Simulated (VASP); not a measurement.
# Sb3Se2 (Immm) in VASP: single point with PBE

Aim: the single point of Sb3Se2 with PBE.

Everything below comes from runs of VASP 6.6.1. Logs are shortened: lines on timing, memory, paths and dates and some standing lists are left out, and cuts for length are marked.

### Step 1. The cell of the first run

It takes space group Immm (No. 71, orthorhombic). Conventional cell: a = 3.741 Å, b = 8.313 Å, c = 8.740 Å, α = 90.00°, β = 90.00°, γ = 90.00°. Within 3.9 Å of Sb (site symmetry mmm) lie 4 Se at 2.96 Å and 6 Sb at 3.29 to 3.74 Å. Sb (site symmetry m2m) has 5 Sb at 2.89 to 3.74 Å and 6 Se at 3.15 to 3.55 Å within 3.8 Å. Within 3.9 Å of Se (site symmetry mm2) lie 8 Sb at 2.96 to 3.55 Å and 2 Se at 3.74 Å.

The cell was generated, and may not be a known phase.

### Step 2. Single point, PBE

File INCAR:

```
PREC = Accurate
ENCUT = 500
EDIFF = 1E-6
ISMEAR = 0
SIGMA = 0.2
LREAL = False
LASPH = True
NELM = 120
ALGO = Normal
ISIF = 2
LWAVE = False
LCHARG = False
GGA = PE
NBANDS = 22
GGA_COMPAT = False
```

File KPOINTS:

```
regular mesh
0
Gamma
  4 4 4
```

File POSCAR:

```
Sb3Se2
1.0
   -1.8706894223      4.1564932224      4.3699769795
    1.8706894223     -4.1564932224      4.3699769795
    1.8706894223      4.1564932224     -4.3699769795
Sb Se
3 2
Direct
    0.0000000000      0.0000000000      0.0000000000
    0.6739588083      0.5000000000      0.1739588083
    0.3260411917      0.5000000000      0.8260411917
    0.7382287281      0.2382287281      0.5000000000
    0.2617712719      0.7617712719      0.5000000000
```

Potentials or basis: VASP PAW PBE potentials, release 64 (Sb, Se).

Command:

```bash
$ cat potpaw_PBE.64/Sb/POTCAR potpaw_PBE.64/Se/POTCAR > POTCAR
$ mpirun -np 1 vasp_std > vasp.out
```

OUTCAR:

```text
PREC = Accurate
   ENCUT = 500
   EDIFF = 1E-6
   ISMEAR = 0
   LREAL = False
   LASPH = True
   NELM = 120
   ISIF = 2
   GGA = PE

 ion  position               nearest neighbor table
   1  0.000  0.000  0.000-   5 2.96   4 2.96   5 2.96   4 2.96   2 3.29   3 3.29   2 3.29   3 3.29

   2  0.674  0.500  0.174-   3 2.89   4 3.15   5 3.15   4 3.15   5 3.15   1 3.29   1 3.29
   3  0.326  0.500  0.826-   2 2.89   5 3.15   4 3.15   5 3.15   4 3.15   1 3.29   1 3.29
   4  0.738  0.238  0.500-   1 2.96   1 2.96   3 3.15   2 3.15   2 3.15   3 3.15
   5  0.262  0.762  0.500-   1 2.96   1 2.96   2 3.15   3 3.15   3 3.15   2 3.15

  LATTYP: Found a body centered orthorhombic cell.
 ALAT       =     3.7413788446
 B/A-ratio  =     2.2219044876
 C/A-ratio  =     2.3360248513

  Lattice vectors:

 A1 = (  -1.8706894223,   4.1564932224,   4.3699769795)
 A2 = (   1.8706894223,  -4.1564932224,   4.3699769795)
 A3 = (   1.8706894223,   4.1564932224,  -4.3699769795)

Analysis of symmetry for initial positions (statically):
=====================================================================
 Subroutine PRICEL returns:
 Original cell was already a primitive cell.

 Routine SETGRP: Setting up the symmetry group for a
 body centered orthorhombic supercell.

 Subroutine GETGRP returns: Found  8 space group operations
 (whereof  8 operations were pure point group operations)
 out of a pool of  8 trial point group operations.

The static configuration has the point symmetry D_2h.

Analysis of symmetry for dynamics (positions and initial velocities):
=====================================================================
 Subroutine PRICEL returns:
 Original cell was already a primitive cell.

 Routine SETGRP: Setting up the symmetry group for a
 body centered orthorhombic supercell.

 Subroutine GETGRP returns: Found  8 space group operations
 (whereof  8 operations were pure point group operations)
 out of a pool of  8 trial point group operations.

The dynamic configuration has the point symmetry D_2h.

 Subroutine INISYM returns: Found  8 space group operations
 (whereof  8 operations are pure point group operations),
 and found     1 'primitive' translations

----------------------------------------------------------------------------------------

                                     Primitive cell

  volume of cell :     135.9152

  direct lattice vectors                    reciprocal lattice vectors
    -1.870689422  4.156493222  4.369976979     0.000000000  0.120293712  0.114417079
     1.870689422 -4.156493222  4.369976979     0.267281139  0.000000000  0.114417079
     1.870689422  4.156493222 -4.369976979     0.267281139  0.120293712  0.000000000

  length of vectors
     6.314476512  6.314476512  6.314476512     0.166017605  0.290741251  0.293103710

  position of ions in fractional coordinates (direct lattice)
     0.000000000  0.000000000  0.000000000
     0.673958808  0.500000000  0.173958808
     0.326041192  0.500000000  0.826041192
     0.738228728  0.238228728  0.500000000
     0.261771272  0.761771272  0.500000000

  ion indices of the primitive-cell ions
   primitive index   ion index
                 1           1
                 2           2
                 3           3
                 4           4
                 5           5

----------------------------------------------------------------------------------------

 KPOINTS: regular mesh

Automatic generation of k-mesh.
 Grid dimensions read from file:
 generate k-points for:    4    4    4

 Generating k-lattice:

  Cartesian coordinates                     Fractional coordinates (reciprocal lattice)
     0.000000000  0.030073428  0.028604270     0.250000000  0.000000000  0.000000000
     0.066820285  0.000000000  0.028604270    -0.000000000  0.250000000  0.000000000
     0.066820285  0.030073428  0.000000000    -0.000000000  0.000000000  0.250000000

  Length of vectors
     0.041504401  0.072685313  0.073275927

  Shift w.r.t. Gamma in fractional coordinates (k-lattice)
     0.000000000  0.000000000  0.000000000

 Subroutine IBZKPT returns following result:
 ===========================================

 Found     18 irreducible k-points:

 Following reciprocal coordinates:
            Coordinates               Weight
  0.000000  0.000000  0.000000      1.000000
  0.250000  0.000000  0.000000      4.000000
  0.500000  0.000000  0.000000      2.000000
  0.000000  0.250000  0.000000      4.000000
  0.250000  0.250000  0.000000      8.000000
  0.500000  0.250000  0.000000      8.000000
[... 10 lines left out ...]
 -0.250000 -0.250000  0.250000      2.000000
  0.500000  0.500000  0.500000      1.000000
   k-points           NKPTS =     18   k-points in BZ     NKDIM =     18   number of bands    NBANDS=     22
   number of dos      NEDOS =    301   number of ions     NIONS =      5
   total plane-waves  NPLWV = 110592
   dimension x,y,z NGX =    48 NGY =   48 NGZ =   48
   dimension x,y,z NGXF=    96 NGYF=   96 NGZF=   96
   ions per type =               3   2
   NGX,Y,Z   is equivalent  to a cutoff of  12.64, 12.64, 12.64 a.u.
   NGXF,Y,Z  is equivalent  to a cutoff of  25.27, 25.27, 25.27 a.u.
 SYSTEM =  unknown system
   PREC   = accura    normal or accurate (medium, high low for compatibility)
   ISTART =      0    job   : 0-new  1-cont  2-samecut
   ICHARG =      2    charge: 1-file 2-atom 10-const
   ISPIN  =      1    spin polarized calculation?
   LNONCOLLINEAR =      F non collinear calculations
   LSORBIT =      F    spin-orbit coupling
   LASPH  =      T    aspherical Exc in radial PAW
   ENCUT  =  500.0 eV  36.75 Ry    6.06 a.u.  11.51 11.51 11.51*2*pi/ulx,y,z
   NELM   =    120;   NELMIN=  2; NELMDL= -5     # of ELM steps
   EDIFF  = 0.1E-05   stopping-criterion for ELM
   LREAL  =      F    real-space projection
   EDIFFG = 0.1E-04   stopping-criterion for IOM
   NSW    =      0    number of steps for IOM
   IBRION =     -1    ionic relax: 0-MD 1-quasi-New 2-CG
   NFREE  =      0    steps in history (QN), initial steepest desc. (CG)
   ISIF   =      2    stress and relaxation
   ISYM   =      2    0-nonsym 1-usesym 2-fastsym
   POTIM  = 0.5000    time-step for ionic-motion
   TEBEG  =    0.0;   TEEND  =   0.0 temperature during run
   PSTRESS=    0.0 pullay stress
   NELECT =      27.0000    total number of electrons
   NUPDOWN=      -1.0000    fix difference up-down
   EMIN   =  10.00;   EMAX   =-10.00  energy-range for DOS
   EFERMI =   0.00;   METHOD = LEGACY
   ISMEAR =     0;   SIGMA  =   0.20  broadening in eV -4-tet -1-fermi 0-gaus
   EFERMI_NEDOS =   21; number of points for ismear=-14 and -15
   IALGO  =     38    algorithm
   IMIX   =      4    mixing-type and parameters
     AMIX     =   0.40;   BMIX     =  1.00
     AMIX_MAG =   1.60;   BMIX_MAG =  1.00
  volume/ion in A,a.u.               =      27.18       183.44
  Fermi-wavevector in a.u.,A,eV,Ry     =   0.955227  1.805118 12.414764  0.912459
  Thomas-Fermi vector in A             =   2.084046
   LORBIT       =      0    0 simple, 1 ext, 2 COOP (PROOUT), +10 PAW based schemes
   GGA     = PE    functional components
   LHFCALC =     F    Hartree Fock is set to
   AEXX    =    0.0000 exact exchange contribution
   IVDW    =     0    specifies the selected vdW correction
   LEPSILON=     F    determine dielectric tensor
   LRPA    =     F    only Hartree local field effects (RPA)
 non-spin polarized calculation
 Gauss-broadening in eV      SIGMA  =   0.20
  energy-cutoff  :      500.00
  volume of cell :      135.92
 maximum number of plane-waves:      3469
 NGX is ok and might be reduce to    48

 number of electron      26.9999998 magnetization

 Free energy of the ion-electron system (eV)
  ---------------------------------------------------
  ext. energy  EPLUGINS =         0.00000000
  ---------------------------------------------------
  free energy    TOTEN  =       -18.78384516 eV

  energy without entropy =      -18.73484160  energy(sigma->0) =      -18.75934338

 E-fermi :   6.2899     XC(G=0):  -9.6954

 val. band max:        6.2144846756   @ k =   0.0000   0.5000   0.0000
 cond. band min:       6.3321368097   @ k =   0.2500   0.2500   0.2500
 fundamental gap:      0.1176521341
 Fermi energy:         6.2899034895

 k-point     1 :       0.0000    0.0000    0.0000
  band No.  band energies     occupation
      1      -7.9966      2.00000
      2      -6.8547      2.00000
      3      -3.5438      2.00000
      4      -2.9672      2.00000
      5      -2.7366      2.00000
      6       1.5717      2.00000
[... 14 lines left out ...]
     21      11.2567      0.00000
     22      12.7507      0.00000

 k-point     2 :       0.2500    0.0000    0.0000
  band No.  band energies     occupation
      1      -7.8419      2.00000
      2      -7.0173      2.00000
      3      -3.8596      2.00000
      4      -3.3131      2.00000
      5      -2.0776      2.00000
      6       1.4509      2.00000
[... 14 lines left out ...]
     21      10.7871      0.00000
     22      11.9300      0.00000

 k-point     3 :       0.5000    0.0000    0.0000
  band No.  band energies     occupation
      1      -7.4848      2.00000
      2      -7.3929      2.00000
      3      -3.8050      2.00000
      4      -3.7862      2.00000
      5      -1.5642      2.00000
      6       0.8668      2.00000
[... 14 lines left out ...]
     21      11.1350      0.00000
     22      11.1801      0.00000
[... 326 lines left out ...]
 k-point    17 :      -0.2500   -0.2500    0.2500
  band No.  band energies     occupation
      1      -7.6462      2.00000
      2      -7.2028      2.00000
      3      -4.0946      2.00000
      4      -3.0252      2.00000
      5      -2.5761      2.00000
      6       2.4429      2.00000
[... 14 lines left out ...]
     21      10.6863      0.00000
     22      11.0006      0.00000

 k-point    18 :       0.5000    0.5000    0.5000
  band No.  band energies     occupation
      1      -7.4767      2.00000
      2      -7.0597      2.00000
      3      -5.2235      2.00000
      4      -3.2588      2.00000
      5      -1.4206      2.00000
      6       2.3483      2.00000
[... 14 lines left out ...]
     21      10.6758      0.00000
     22      12.1620      0.00000

------------------------ aborting loop because EDIFF is reached ----------------------------------------

  FORCE on cell =-STRESS in cart. coord.  units (eV):
  Direction    XX          YY          ZZ          XY          YZ          ZX
  --------------------------------------------------------------------------------------
  -------------------------------------------------------------------------------------
  Total       -0.0231861     -0.0317946     -0.1010555     -0.0000000      0.0000000      0.0000000
  in kB       -0.2733196     -0.3747974     -1.1912492     -0.0000000      0.0000000      0.0000000
  external PRESSURE =      -0.6131220 kB  Pullay stress =       0.0000000 kB

 VOLUME and BASIS-vectors are now :
 -----------------------------------------------------------------------------
  energy-cutoff  :      500.00
  volume of cell :      135.92
      direct lattice vectors                 reciprocal lattice vectors
    -1.870689422  4.156493222  4.369976979     0.000000000  0.120293712  0.114417079
     1.870689422 -4.156493222  4.369976979     0.267281139  0.000000000  0.114417079
     1.870689422  4.156493222 -4.369976979     0.267281139  0.120293712  0.000000000

 POSITION                                       TOTAL-FORCE (eV/Angst)
 -----------------------------------------------------------------------------------
      0.00000      0.00000      0.00000        -0.000000      0.000000      0.000000
      0.00000      1.44612      4.36998        -0.000000      0.006677      0.000000
      1.87069      2.71038      0.00000         0.000000     -0.006677      0.000000
      0.00000      4.15649      2.08211         0.000000     -0.000000      0.013187
      1.87069      0.00000      2.28787        -0.000000      0.000000     -0.013187
 -----------------------------------------------------------------------------------
    total drift:                               -0.000000     -0.000000      0.000000

  FREE ENERGIE OF THE ION-ELECTRON SYSTEM (eV)
  ---------------------------------------------------
  free  energy   TOTEN  =       -18.7838451605 eV

  energy  without entropy=      -18.7348415962  energy(sigma->0) =      -18.75934338
```

It took 1.7 min on 1 thread of Intel Xeon (Emerald Rapids), shared host; peak memory 0.32 GiB.

Results:

```
Free energy            : -18.7838 eV
Pressure               : -0.1 GPa
Largest force          : 0.013 eV/Å
Band gap on the k mesh : zero (an odd number of electrons rules out a gap without spin polarisation)
```

Forces in eV/Å, atoms in the order of the input:
```
Sb   0.000  0.000  0.000
Sb   0.000  0.007  0.000
Sb   0.000 -0.007  0.000
Se   0.000  0.000  0.013
Se   0.000  0.000 -0.013
```

Stress tensor (GPa, compression positive):
```
-0.03  0.00  0.00
 0.00 -0.04  0.00
 0.00  0.00 -0.12
```

Caveat: the k points lie up to 0.46 Å⁻¹ apart, too coarse for converged energies and pressures of a metal; spin-orbit coupling is left out, which moves the levels of the heavy elements; an odd number of electrons without spin polarisation forces a metal; a magnetic or distorted state may lie lower.

The gap in the log of VASP goes by the Fermi energy; the results here count the filled bands.